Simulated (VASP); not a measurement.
# WSe2 in VASP: further runs

Runs on WSe2. Level: PBE+D3(BJ). Tasks: single point.

All numbers are computed with VASP 6.6.1; they aren't measurements. Logs are shortened: lines on timing, memory, paths and dates and some standing lists are left out, and cuts for length are marked.

### Step 1. The cell of the first run

The cell holds a slab with vacuum, 6 atoms: a = 3.285 Å, b = 3.285 Å, c = 24.239 Å, α = 90.00°, β = 90.00°, γ = 120.00°.

### Step 2. Single point, PBE+D3(BJ)

The input, INCAR:

```
  PREC = Accurate
  ENCUT = 520
  EDIFF = 1E-6
  ISMEAR = 0
  SIGMA = 0.05
  LREAL = False
  LASPH = True
  NELM = 60
  ALGO = Normal
  ISIF = 2
  LWAVE = False
  LCHARG = False
  LDIPOL = True
  IDIPOL = 3
  DIPOL = 0.5 0.5 0.388
  GGA = PE
  IVDW = 12
  NBANDS = 35
```

The input, KPOINTS:

```
Automatic mesh
0
Gamma
  9 9 1
```

The input, POSCAR:

```
WSe2
1.0
    3.2854929709      0.0000000000      0.0000000000
   -1.6427464855      2.8453203767      0.0000000000
    0.0000000000      0.0000000000     24.2386466774
Se W
4 2
Direct
    0.3333333333      0.6666666667      0.1856539294
    0.3333333333      0.6666666667      0.3246601777
    0.3333333333      0.6666666667      0.4517299783
    0.3333333333      0.6666666667      0.5907362267
    0.6666666667      0.3333333333      0.2551570536
    0.0000000000      1.0000000000      0.5212331025
```

Potentials or basis: VASP PAW PBE potentials, release 64 (Se, W_sv).

Launch:

```console
cat potpaw_PBE.64/Se/POTCAR potpaw_PBE.64/W_sv/POTCAR > POTCAR
mpirun -np 1 vasp_std > vasp.out
```

OUTCAR:

```text
PREC = Accurate
   ENCUT = 520
   EDIFF = 1E-6
   ISMEAR = 0
   LREAL = False
   LASPH = True
   NELM = 60
   ISIF = 2
   GGA = PE
   IVDW = 12
 IVDW          = 12

 ion  position               nearest neighbor table
   1  0.333  0.667  0.186-   5 2.54   5 2.54   5 2.54
   2  0.333  0.667  0.325-   5 2.54   5 2.54   5 2.54
   3  0.333  0.667  0.452-   6 2.54   6 2.54   6 2.54
   4  0.333  0.667  0.591-   6 2.54   6 2.54   6 2.54
   5  0.667  0.333  0.255-   2 2.54   2 2.54   2 2.54   1 2.54   1 2.54   1 2.54
   6  0.000  0.000  0.521-   3 2.54   4 2.54   3 2.54   4 2.54   3 2.54   4 2.54

  LATTYP: Found a hexagonal cell.
 ALAT       =     3.2854929709
 C/A-ratio  =     7.3774763459

  Lattice vectors:

 A1 = (   3.2854929709,   0.0000000000,   0.0000000000)
 A2 = (  -1.6427464855,   2.8453203767,   0.0000000000)
 A3 = (   0.0000000000,   0.0000000000,  24.2386466774)

Analysis of symmetry for initial positions (statically):
=====================================================================
 Subroutine PRICEL returns:
 Original cell was already a primitive cell.

 Routine SETGRP: Setting up the symmetry group for a
 hexagonal supercell.

 Subroutine GETGRP returns: Found 12 space group operations
 (whereof  6 operations were pure point group operations)
 out of a pool of 24 trial point group operations.

The static configuration has the point symmetry C_3v.
 The point group associated with its full space group is D_3d.

Analysis of symmetry for dynamics (positions and initial velocities):
=====================================================================
 Subroutine PRICEL returns:
 Original cell was already a primitive cell.

 Routine SETGRP: Setting up the symmetry group for a
 hexagonal supercell.

 Subroutine GETGRP returns: Found 12 space group operations
 (whereof  6 operations were pure point group operations)
 out of a pool of 24 trial point group operations.

The dynamic configuration has the point symmetry C_3v.
 The point group associated with its full space group is D_3d.

 Subroutine INISYM returns: Found 12 space group operations
 (whereof  6 operations are pure point group operations),
 and found     1 'primitive' translations

----------------------------------------------------------------------------------------

                                     Primitive cell

  volume of cell :     226.5897

  direct lattice vectors                    reciprocal lattice vectors
[... 92 lines left out ...]
   PSTRESS=    0.0 pullay stress
   NELECT =      52.0000    total number of electrons
   NUPDOWN=      -1.0000    fix difference up-down
   EMIN   =  10.00;   EMAX   =-10.00  energy-range for DOS
   EFERMI =   0.00;   METHOD = LEGACY
   ISMEAR =     0;   SIGMA  =   0.05  broadening in eV -4-tet -1-fermi 0-gaus
   EFERMI_NEDOS =   21; number of points for ismear=-14 and -15
   IALGO  =     38    algorithm
   IMIX   =      4    mixing-type and parameters
     AMIX     =   0.40;   BMIX     =  1.00
     AMIX_MAG =   1.60;   BMIX_MAG =  1.00
  volume/ion in A,a.u.               =      37.76       254.85
  Fermi-wavevector in a.u.,A,eV,Ry     =   1.002296  1.894064 13.668371  1.004597
  Thomas-Fermi vector in A             =   2.134774
   LORBIT       =      0    0 simple, 1 ext, 2 COOP (PROOUT), +10 PAW based schemes
   GGA     = PE    functional components
   LHFCALC =     F    Hartree Fock is set to
   AEXX    =    0.0000 exact exchange contribution
   IVDW    =    12    specifies the selected vdW correction
   LEPSILON=     F    determine dielectric tensor
   LRPA    =     F    only Hartree local field effects (RPA)
 non-spin polarized calculation
 Gauss-broadening in eV      SIGMA  =   0.05
  energy-cutoff  :      520.00
  volume of cell :      226.59
 maximum number of plane-waves:      6144
   NGX = 13   NGY = 13   NGZ = 91

 dipolmoment           0.000000      0.000000      0.000147 electrons x Angstroem

 number of electron      51.9999992 magnetization

 dipolmoment           0.000000      0.000000     -0.000000 electrons x Angstroem

 Free energy of the ion-electron system (eV)
  ---------------------------------------------------
  ext. energy  EPLUGINS =         0.00000000
  ---------------------------------------------------
  free energy    TOTEN  =       -42.93887777 eV

  energy without entropy =      -42.93887777  energy(sigma->0) =      -42.93887777

 E-fermi :   1.4067     XC(G=0):  -6.1907

 val. band max:        1.1427135933   @ k =   0.0000   0.0000   0.0000
 cond. band min:       2.3535997593   @ k =   0.2222   0.1111   0.0000
 fundamental gap:      1.2108861660
 Fermi energy:         1.4067317460

 k-point     1 :       0.0000    0.0000    0.0000
  band No.  band energies     occupation
      1     -73.1652      2.00000
      2     -73.1652      2.00000
      3     -37.4189      2.00000
      4     -37.4189      2.00000
      5     -37.2741      2.00000
      6     -37.2741      2.00000
[... 445 lines left out ...]
     34       6.2562      0.00000
     35       6.3881      0.00000

------------------------ aborting loop because EDIFF is reached ----------------------------------------

 vacuum level on the upper side and lower side of the slab       (xc-potential included)        -0.132        -0.133

 Edisp (eV)   -2.40848

 E8    (eV) :    -1.1071

  FORCE on cell =-STRESS in cart. coord.  units (eV):
  Direction    XX          YY          ZZ          XY          YZ          ZX
  --------------------------------------------------------------------------------------
  -------------------------------------------------------------------------------------
  Total       0.04660     0.04660     2.47771    -0.00000     0.00000     0.00000
  in kB       0.32953     0.32953    17.51945    -0.00000     0.00000     0.00000
  external pressure =        6.06 kB  Pullay stress =        0.00 kB

 VOLUME and BASIS-vectors are now :
 -----------------------------------------------------------------------------
  energy-cutoff  :      520.00
  volume of cell :      226.59
      direct lattice vectors                 reciprocal lattice vectors
     3.285492971  0.000000000  0.000000000     0.304368327  0.175727136  0.000000000
    -1.642746486  2.845320377  0.000000000     0.000000000  0.351454271  0.000000000
     0.000000000  0.000000000 24.238646677     0.000000000  0.000000000  0.041256429

 POSITION                                       TOTAL-FORCE (eV/Angst)
 -----------------------------------------------------------------------------------
     -0.00000      1.89688      4.50000         0.000000     -0.000000     -0.040443
     -0.00000      1.89688      7.86932        -0.000000     -0.000000     -0.513850
     -0.00000      1.89688     10.94932         0.000000      0.000000      0.513850
     -0.00000      1.89688     14.31865        -0.000000     -0.000000      0.040443
      1.64275      0.94844      6.18466        -0.000000      0.000000     -0.084324
      0.00000      0.00000     12.63399         0.000000     -0.000000      0.084324
 -----------------------------------------------------------------------------------
    total drift:                               -0.000000     -0.000000      0.000154

  FREE ENERGIE OF THE ION-ELECTRON SYSTEM (eV)
  ---------------------------------------------------
  free  energy   TOTEN  =       -45.3473574738 eV

  energy  without entropy=      -45.3473574738  energy(sigma->0) =      -45.34735747

 vacuum level on the upper side and lower side of the slab         5.857         5.856
```

It took 78 s on 1 thread of Intel Xeon 6975P-C (Granite Rapids), shared host; peak memory 0.35 GiB.

Results:

```
Free energy                : -45.3474 eV
Largest force              : 0.514 eV/Å
Band gap on the k mesh     : 1.21 eV (least direct gap 1.68 eV)
Dispersion energy per atom : -0.401 eV
```

Forces on the atoms (eV/Å):
```
Se   0.000  0.000 -0.040
Se   0.000  0.000 -0.514
Se   0.000  0.000  0.514
Se   0.000  0.000  0.040
W    0.000  0.000 -0.084
W    0.000  0.000  0.084
```

Levels at points of the mesh, in eV from the valence-band top:
| k point | band 23 | band 24 | band 25 | band 26 | band 27 | band 28 | band 29 | band 30 |
| --- | --- | --- | --- | --- | --- | --- | --- | --- |
| (0.00, 0.00, 0.00) | -1.43 | -1.43 | -0.92 | 0.00 | 2.56 | 2.56 | 2.75 | 2.75 |

Caveat: spin-orbit coupling is left out, which moves the levels of the heavy elements.

### Step 3. Single point, PBE+D3(BJ)

The input, INCAR:

```
ALGO = Normal ; DIPOL = 0.5 0.5 0.399
EDIFF = 1E-6 ; ENCUT = 520
GGA = PE ; IDIPOL = 3
ISIF = 2 ; ISMEAR = 0
IVDW = 12 ; LASPH = True
LCHARG = True ; LDIPOL = True
LELF = True ; LREAL = False
LVACPOTAV = True ; LVHAR = True
LWAVE = False ; NBANDS = 35
NELM = 60 ; PREC = Accurate
SIGMA = 0.05
```

The input, KPOINTS:

```
k-points
0
Gamma
  9 9 1
```

The input, POSCAR:

```
WSe2
1.0
    3.2854929709      0.0000000000      0.0000000000
   -1.6427464855      2.8453203767      0.0000000000
    0.0000000000      0.0000000000     24.2386466774
Se W
4 2
Direct
    0.3333333333      0.6666666667      0.1856539294
    0.3333333333      0.6666666667      0.3246601777
    0.3333333333      0.6666666667      0.4735958856
    0.3333333333      0.6666666667      0.6126021339
    0.6666666667      0.3333333333      0.2551570536
    0.0000000000      1.0000000000      0.5430990097
```

Potentials or basis: VASP PAW PBE potentials, release 64 (Se, W_sv).

Launch:

```console
cat potpaw_PBE.64/Se/POTCAR potpaw_PBE.64/W_sv/POTCAR > POTCAR
mpirun -np 1 vasp_std > vasp.out
```

OUTCAR:

```text
EDIFF = 1E-6
   ENCUT = 520
   GGA = PE
   ISIF = 2
   ISMEAR = 0
   IVDW = 12
   LASPH = True
   LREAL = False
   NELM = 60
   PREC = Accurate
 IVDW          = 12

 ion  position               nearest neighbor table
   1  0.333  0.667  0.186-   5 2.54   5 2.54   5 2.54
   2  0.333  0.667  0.325-   5 2.54   5 2.54   5 2.54
   3  0.333  0.667  0.474-   6 2.54   6 2.54   6 2.54
   4  0.333  0.667  0.613-   6 2.54   6 2.54   6 2.54
   5  0.667  0.333  0.255-   2 2.54   2 2.54   2 2.54   1 2.54   1 2.54   1 2.54
   6  0.000  0.000  0.543-   3 2.54   3 2.54   3 2.54   4 2.54   4 2.54   4 2.54

[... 658 lines left out ...]
  Total      -0.00319    -0.00319     0.19342     0.00000     0.00000    -0.00000
  in kB      -0.02255    -0.02255     1.36763     0.00000     0.00000    -0.00000
  external pressure =        0.44 kB  Pullay stress =        0.00 kB

 VOLUME and BASIS-vectors are now :
 -----------------------------------------------------------------------------
  energy-cutoff  :      520.00
  volume of cell :      226.59
      direct lattice vectors                 reciprocal lattice vectors
     3.285492971  0.000000000  0.000000000     0.304368327  0.175727136  0.000000000
    -1.642746486  2.845320377  0.000000000     0.000000000  0.351454271  0.000000000
     0.000000000  0.000000000 24.238646677     0.000000000  0.000000000  0.041256429

 POSITION                                       TOTAL-FORCE (eV/Angst)
 -----------------------------------------------------------------------------------
     -0.00000      1.89688      4.50000        -0.000000      0.000000     -0.039635
     -0.00000      1.89688      7.86932        -0.000000      0.000000      0.024745
     -0.00000      1.89688     11.47932        -0.000000     -0.000000     -0.024745
     -0.00000      1.89688     14.84865         0.000000      0.000000      0.039635
      1.64275      0.94844      6.18466         0.000000     -0.000000      0.010971
      0.00000      0.00000     13.16399         0.000000      0.000000     -0.010971
 -----------------------------------------------------------------------------------
    total drift:                               -0.000000     -0.000000      0.000025

  FREE ENERGIE OF THE ION-ELECTRON SYSTEM (eV)
  ---------------------------------------------------
  free  energy   TOTEN  =       -45.4751186784 eV

  energy  without entropy=      -45.4751186784  energy(sigma->0) =      -45.47511868

 vacuum level on the upper side and lower side of the slab         5.926         5.926
```

OSZICAR:

```text
N       E                     dE             d eps       ncg     rms          rms(c)
DAV:   1     0.471204053700E+03    0.47120E+03   -0.27204E+04   992   0.130E+03
DAV:   2    -0.111043068646E+02   -0.48231E+03   -0.46543E+03  1009   0.328E+02
DAV:   3    -0.441262723673E+02   -0.33022E+02   -0.32590E+02  1072   0.820E+01
[... 13 lines left out ...]
DAV:  17    -0.431734335991E+02   -0.33881E-04   -0.41411E-06   816   0.691E-03    0.611E-03
DAV:  18    -0.431734847387E+02   -0.51140E-04   -0.28046E-06   770   0.548E-03    0.221E-03
DAV:  19    -0.431735047742E+02   -0.20035E-04   -0.16503E-06   765   0.341E-03    0.173E-03
DAV:  20    -0.431735082513E+02   -0.34772E-05   -0.19435E-07   674   0.145E-03    0.401E-04
DAV:  21    -0.431735091381E+02   -0.88682E-06   -0.48881E-08   552   0.693E-04
   1 F= -.45475119E+02 E0= -.45475119E+02  d E =-.762879E-32
```

stdout:

```text
POSCAR found type information on POSCAR SeW
 POSCAR found :  2 types and       6 ions
 scaLAPACK will be used
 LDA part: xc-table for (Slater+PW92), standard interpolation
 POSCAR, INCAR and KPOINTS ok, starting setup
 FFT: planning ... GRIDC
 FFT: planning ... GRID_SOFT
 FFT: planning ... GRID
 WAVECAR not read
 entering main loop
 -----------------------------------------------------------------------------
|                                                                             |
|           W    W    AA    RRRRR   N    N  II  N    N   GGGG   !!!           |
|           W    W   A  A   R    R  NN   N  II  NN   N  G    G  !!!           |
|           W    W  A    A  R    R  N N  N  II  N N  N  G       !!!           |
|           W WW W  AAAAAA  RRRRR   N  N N  II  N  N N  G  GGG   !            |
|           WW  WW  A    A  R   R   N   NN  II  N   NN  G    G                |
|           W    W  A    A  R    R  N    N  II  N    N   GGGG   !!!           |
|                                                                             |
|     Did not find any points to average over, which means that no vacuum     |
|     field-free region was found. Please increase the size of  your cell     |
|     in the dimension of the dipole correction to obtain accurate            |
|     workfunction values.                                                    |
|                                                                             |
 -----------------------------------------------------------------------------
```

Run time: 72 s. Hardware: 1 thread of Intel Xeon 6975P-C (Granite Rapids), shared host; peak memory 0.35 GiB.

What came out:

```
Free energy                : -45.4751 eV
Largest force              : 0.040 eV/Å
Band gap on the k mesh     : 1.57 eV (least direct gap 1.67 eV)
Dispersion energy per atom : -0.384 eV
```

Forces in eV/Å, atoms in the order of the input:
```
Se   0.000  0.000 -0.040
Se   0.000  0.000  0.025
Se   0.000  0.000 -0.025
Se   0.000  0.000  0.040
W    0.000  0.000  0.011
W    0.000  0.000 -0.011
```

Levels at points of the mesh, in eV from the valence-band top:
```
           k point  band 22  band 23  band 24  band 25  band 26  band 27  band 28  band 29  band 30  band 31
(0.00, 0.00, 0.00)    -1.17    -1.16    -1.16    -0.59    -0.09     2.96     2.96     3.01     3.01     3.12
```

Caveat: spin-orbit coupling is left out, which moves the levels of the heavy elements.
